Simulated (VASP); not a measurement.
# KAl (Pm-3m) in VASP: further runs, part 2 of 2

VASP 6.6.1.

## 4. Relaxation of cell and atoms, PBE

INCAR reads:

```
ALGO     = Fast           # electronic algorithm
EDIFF    = 1E-6           # SCF threshold, eV
EDIFFG   = -0.04          # ionic threshold
ENCUT    = 600            # plane-wave cutoff, eV
GGA      = PE             # functional
IBRION   = 2              # ionic algorithm
ISIF     = 3              # what is computed and relaxed
ISMEAR   = 0              # smearing method
LASPH    = True           # aspherical terms in the spheres
LCHARG   = False          # write CHGCAR
LREAL    = False          # projectors in reciprocal space
LWAVE    = False          # write WAVECAR
NELM     = 60             # most SCF steps
NSW      = 90             # ionic steps
PREC     = Accurate       # precision mode
SIGMA    = 0.1            # smearing width, eV
```

KPOINTS reads:

```
k-points
0
Gamma
  6 6 6
```

POSCAR reads:

```
KAl
1.0
    3.7159064500      0.0000000000      0.0000000000
    0.0000000000      3.7159064500      0.0000000000
    0.0000000000      0.0000000000      3.7159064500
K Al
1 1
Direct
    0.5000000000      0.5000000000      0.5000000000
    0.0000000000      0.0000000000      0.0000000000
```

Potentials or basis: VASP PAW PBE potentials, release 64 (K_sv, Al).

Run with:

```bash
$ cat potpaw_PBE.64/K_sv/POTCAR potpaw_PBE.64/Al/POTCAR > POTCAR
$ mpirun -np 1 vasp_std > vasp.out
```

OUTCAR:

```text
EDIFF = 1E-6
   EDIFFG = -0.04
   ENCUT = 600
   GGA = PE
   IBRION = 2
   ISIF = 3
   ISMEAR = 0
   LASPH = True
   LREAL = False
   NELM = 60
   NSW = 90
   PREC = Accurate

 ion  position               nearest neighbor table
   1  0.500  0.500  0.500-   2 3.22   2 3.22   2 3.22   2 3.22   2 3.22   2 3.22   2 3.22   2 3.22

   2  0.000  0.000  0.000-   1 3.22   1 3.22   1 3.22   1 3.22   1 3.22   1 3.22   1 3.22   1 3.22

  LATTYP: Found a simple cubic cell.
 ALAT       =     3.7159064500

  Lattice vectors:

 A1 = (   3.7159064500,   0.0000000000,   0.0000000000)
 A2 = (   0.0000000000,   3.7159064500,   0.0000000000)
 A3 = (   0.0000000000,   0.0000000000,   3.7159064500)

Analysis of symmetry for initial positions (statically):
=====================================================================
 Subroutine PRICEL returns:
 Original cell was already a primitive cell.

 Routine SETGRP: Setting up the symmetry group for a
 simple cubic supercell.

 Subroutine GETGRP returns: Found 48 space group operations
 (whereof 48 operations were pure point group operations)
 out of a pool of 48 trial point group operations.

The static configuration has the point symmetry O_h .

Analysis of symmetry for dynamics (positions and initial velocities):
[... 150 lines left out ...]

 Free energy of the ion-electron system (eV)
  ---------------------------------------------------
  ext. energy  EPLUGINS =         0.00000000
  ---------------------------------------------------
  free energy    TOTEN  =        -3.27894367 eV

  energy without entropy =       -3.26866865  energy(sigma->0) =       -3.27380616

------------------------ aborting loop because EDIFF is reached ----------------------------------------

  FORCE on cell =-STRESS in cart. coord.  units (eV):
  Direction    XX          YY          ZZ          XY          YZ          ZX
  --------------------------------------------------------------------------------------
  -------------------------------------------------------------------------------------
  Total        2.5223330      2.5223330      2.5223330      0.0000000     -0.0000000      0.0000000
  in kB       78.7623539     78.7623539     78.7623539      0.0000000     -0.0000000      0.0000000
  external PRESSURE =      78.7623539 kB  Pullay stress =       0.0000000 kB
[... 95 lines left out ...]
--------------------------------------- Ionic step        4  -------------------------------------------

 number of electron      11.9999999 magnetization

 Free energy of the ion-electron system (eV)
  ---------------------------------------------------
  ext. energy  EPLUGINS =         0.00000000
  ---------------------------------------------------
  free energy    TOTEN  =        -3.64829586 eV

  energy without entropy =       -3.63549911  energy(sigma->0) =       -3.64189749

 E-fermi :   1.5097     XC(G=0):  -7.6708

 val. band max:        1.4963438113   @ k =   0.3333   0.3333   0.0000
 cond. band min:       1.5287097810   @ k =   0.3333   0.3333   0.1667
 fundamental gap:      0.0323659697
 Fermi energy:         1.5097065816

 k-point     1 :       0.0000    0.0000    0.0000
  band No.  band energies     occupation
      1     -29.0749      2.00000
      2     -12.5449      2.00000
      3     -12.5449      2.00000
      4     -12.5449      2.00000
      5      -4.1046      2.00000
      6       4.1380      0.00000
      7       4.1380      0.00000
      8       4.1380      0.00000
      9       4.3827      0.00000
     10       4.3827      0.00000
[... 274 lines left out ...]
  FREE ENERGIE OF THE ION-ELECTRON SYSTEM (eV)
  ---------------------------------------------------
  free  energy   TOTEN  =        -3.6482958612 eV

  energy  without entropy=       -3.6354991117  energy(sigma->0) =       -3.64189749

 reached required accuracy - stopping structural energy minimisation
```

It took 43 s on 1 thread of Intel Xeon Platinum 8488C (Sapphire Rapids), shared host; peak memory 0.17 GiB.

Results:

| Property | Result |
| --- | --- |
| Free energy | -3.6483 eV |
| Relaxed volume | 35.31 Å³/atom |
| Relaxed cell | a = 4.133 Å, b = 4.133 Å, c = 4.133 Å, α = 90.00°, β = 90.00°, γ = 90.00° |
| Space group after relaxing (to 0.1 Å) | Pm-3m (No. 221) |
| Energy gained by relaxing | 184.7 meV/atom |
| Ionic steps | 4 |
| Pressure after relaxing | 0.1 GPa |
| Band gap on the k mesh | zero (bands 6 and 7 overlap by 2.98 eV) |

Step by step:
```tsv
step	energy change (eV)	largest force (eV/Å)	pressure (GPa)	volume (Å³)
1	0.0000	0.0000	7.88	51.31
2	-0.3006	0.0000	2.54	61.26
3	-0.3642	0.0000	0.60	68.08
4	-0.3694	0.0000	0.05	70.62
```

Final structure:
```yaml
crystal:
  lattice:
    - [4.13343, 0.00000, 0.00000]
    - [0.00000, 4.13343, 0.00000]
    - [0.00000, 0.00000, 4.13343]
  atoms:
    - { symbol: K, position: [0.50000, 0.50000, 0.50000] }
    - { symbol: Al, position: [0.00000, 0.00000, 0.00000] }
```

Levels at points of the mesh, in eV from the Fermi level:
| k point | band 2 | band 3 | band 4 | band 5 | band 6 | band 7 | band 8 | band 9 | band 10 |
| --- | --- | --- | --- | --- | --- | --- | --- | --- | --- |
| (0.00, 0.00, 0.00) | -14.05 | -14.05 | -14.05 | -5.61 | 2.63 | 2.63 | 2.63 | 2.87 | 2.87 |
| (0.50, 0.00, 0.00) | -14.22 | -14.04 | -14.04 | -4.34 | -1.74 | 2.55 | 2.55 | 4.44 | 5.45 |
| (0.50, 0.50, 0.00) | -14.18 | -14.18 | -14.02 | -3.76 | -0.35 | -0.35 | 2.16 | 3.80 | 5.31 |
| (0.50, 0.50, 0.50) | -14.16 | -14.16 | -14.16 | -2.58 | -0.31 | -0.31 | -0.31 | 4.08 | 4.08 |

Caveat: the volume moved by over 15 % at a fixed basis, so the end points are rough.

## 5. Single point, PBE

This run uses another cell than the first one, of 35.11 Å³/atom.

INCAR reads:

```
SYSTEM = KAl
PREC = Accurate ; ENCUT = 520
EDIFF = 1E-7 ; ISMEAR = 0
SIGMA = 0.1 ; LREAL = .FALSE.
LASPH = .TRUE. ; NELM = 60
ALGO = Normal ; ISIF = 2
LWAVE = .FALSE. ; LCHARG = .FALSE.
GGA = PE ; NBANDS = 13
```

KPOINTS reads:

```
Automatic mesh
0
G
  14 14 14
  0 0 0
```

POSCAR reads:

```
KAl
1.0
    4.1254996031      0.0000000000      0.0000000000
    0.0000000000      4.1254996031      0.0000000000
    0.0000000000      0.0000000000      4.1254996031
K Al
1 1
Direct
    0.5000000000      0.5000000000      0.5000000000
    0.0000000000      0.0000000000      0.0000000000
```

Run with:

```bash
$ cat potpaw_PBE.64/K_sv/POTCAR potpaw_PBE.64/Al/POTCAR > POTCAR
$ mpirun -np 1 vasp_std > vasp.out
```

Wall time 34 s (1 thread of Intel Xeon Platinum 8488C (Sapphire Rapids), shared host); peak memory 0.25 GiB.

Results (log left out):

* Free energy: -3.6563 eV
* Pressure: 0.0 GPa
* Band gap on the k mesh: zero (bands 6 and 7 overlap by 2.99 eV)

Levels at points of the mesh, in eV from the Fermi level:
```tsv
k point	band 4	band 5	band 6	band 7	band 8	band 9
(0.00, 0.00, 0.00)	-14.03	-5.59	2.68	2.68	2.68	2.90
(0.50, 0.00, 0.00)	-14.01	-4.31	-1.72	2.59	2.59	4.47
(0.50, 0.50, 0.00)	-14.00	-3.72	-0.32	-0.32	2.20	3.86
(0.50, 0.50, 0.50)	-14.14	-2.53	-0.28	-0.28	-0.28	4.13
```

## 6. Relaxation of cell and atoms, PBE

This run uses another cell than the first one, of 34.83 Å³/atom.

INCAR reads:

```
SYSTEM = KAl
ALGO     = Normal         ! electronic algorithm
EDIFF    = 1E-7           ! SCF threshold, eV
EDIFFG   = -0.01          ! ionic threshold
ENCUT    = 600            ! plane-wave cutoff, eV
GGA      = PE             ! functional
IBRION   = 2              ! ionic algorithm
ISIF     = 3              ! what is computed and relaxed
ISMEAR   = 0              ! smearing method
LASPH    = .TRUE.         ! aspherical terms in the spheres
LCHARG   = .FALSE.        ! write CHGCAR
LREAL    = .FALSE.        ! projectors in reciprocal space
LWAVE    = .FALSE.        ! write WAVECAR
NELM     = 80             ! most SCF steps
NSW      = 100            ! ionic steps
PREC     = Accurate       ! precision mode
SIGMA    = 0.1            ! smearing width, eV
```

KPOINTS reads:

```
k-points
0
G
  14 14 14
  0 0 0
```

POSCAR reads:

```
KAl
1.0
    4.1147115314      0.0000000000      0.0000000000
    0.0000000000      4.1147115314      0.0000000000
    0.0000000000      0.0000000000      4.1147115314
K Al
1 1
Direct
    0.5000000000      0.5000000000      0.5000000000
    0.0000000000      0.0000000000      0.0000000000
```

Potentials or basis: VASP PAW PBE potentials, release 64 (K_sv, Al).

Run with:

```bash
$ cat potpaw_PBE.64/K_sv/POTCAR potpaw_PBE.64/Al/POTCAR > POTCAR
$ mpirun -np 1 vasp_std > vasp.out
```

Run time: 1.7 min. Hardware: 1 thread of Intel Xeon Platinum 8488C (Sapphire Rapids), shared host; peak memory 0.29 GiB.

The run converged. Its results:

* Free energy: -3.6565 eV
* Relaxed volume: 35.17 Å³/atom
* Relaxed cell: a = 4.128 Å, b = 4.128 Å, c = 4.128 Å, α = 90.00°, β = 90.00°, γ = 90.00°
* Space group after relaxing (to 0.1 Å): Pm-3m (No. 221)
* Energy gained by relaxing: 0.1 meV/atom
* Ionic steps: 3
* Pressure after relaxing: 0.0 GPa
* Band gap on the k mesh: zero (bands 6 and 7 overlap by 2.99 eV)

The path:
```tsv
step	energy change (eV)	largest force (eV/Å)	pressure (GPa)	volume (Å³)
1	0.0000	0.0000	0.13	69.67
2	-0.0002	0.0000	0.08	69.95
3	-0.0003	0.0000	0.00	70.35
```

Final structure:
```xyz
2
Lattice="4.1281 0.0000 0.0000 0.0000 4.1281 0.0000 0.0000 0.0000 4.1281" Properties=species:S:1:pos:R:3 pbc="T T T"
K     2.0641    2.0641    2.0641
Al    0.0000    0.0000    0.0000
```

Levels at points of the mesh, in eV from the Fermi level:
```tsv
k point	band 2	band 3	band 4	band 5	band 6	band 7	band 8	band 9	band 10
(0.00, 0.00, 0.00)	-14.03	-14.03	-14.03	-5.59	2.67	2.67	2.67	2.90	2.90
(0.50, 0.00, 0.00)	-14.20	-14.02	-14.02	-4.31	-1.72	2.59	2.59	4.47	5.49
(0.50, 0.50, 0.00)	-14.16	-14.16	-14.00	-3.72	-0.32	-0.32	2.20	3.85	5.34
(0.50, 0.50, 0.50)	-14.14	-14.14	-14.14	-2.54	-0.28	-0.28	-0.28	4.13	4.13
```

## 7. The runs side by side

| task | cell | k mesh | cutoff (eV) | gap on the mesh (eV) | pressure (GPa) | relaxed volume (Å³/atom) |
| --- | --- | --- | --- | --- | --- | --- |
| single point | a = 3.716 Å, 2 atoms | 6 × 6 × 6 | 520 | none | 7.9 | - |
| single point | a = 4.115 Å, 2 atoms | 6 × 6 × 6 | 520 | none | 0.3 | - |
| relaxation of cell and atoms | relaxed from a = 3.716 Å, 2 atoms | 6 × 6 × 6 | 600 | none | 0.1 | 35.31 |
| single point | a = 4.125 Å, 2 atoms | 14 × 14 × 14 | 520 | none | 0.0 | - |
| relaxation of cell and atoms | relaxed from a = 4.115 Å, 2 atoms | 14 × 14 × 14 | 600 | none | 0.0 | 35.17 |

Alike in all rows: level PBE; potentials or basis VASP PAW PBE potentials, release 64 (K_sv, Al); no spin polarisation; smearing gaussian 0.1 eV.

Caveats: the cell stands under pressure (at least some runs); the volume moved by over 15 % at a fixed basis, so the end points are rough (at least some runs).

Absolute energies hang on the potentials; compare differences alone.

The gap in the log of VASP goes by the Fermi energy; the results here count the filled bands.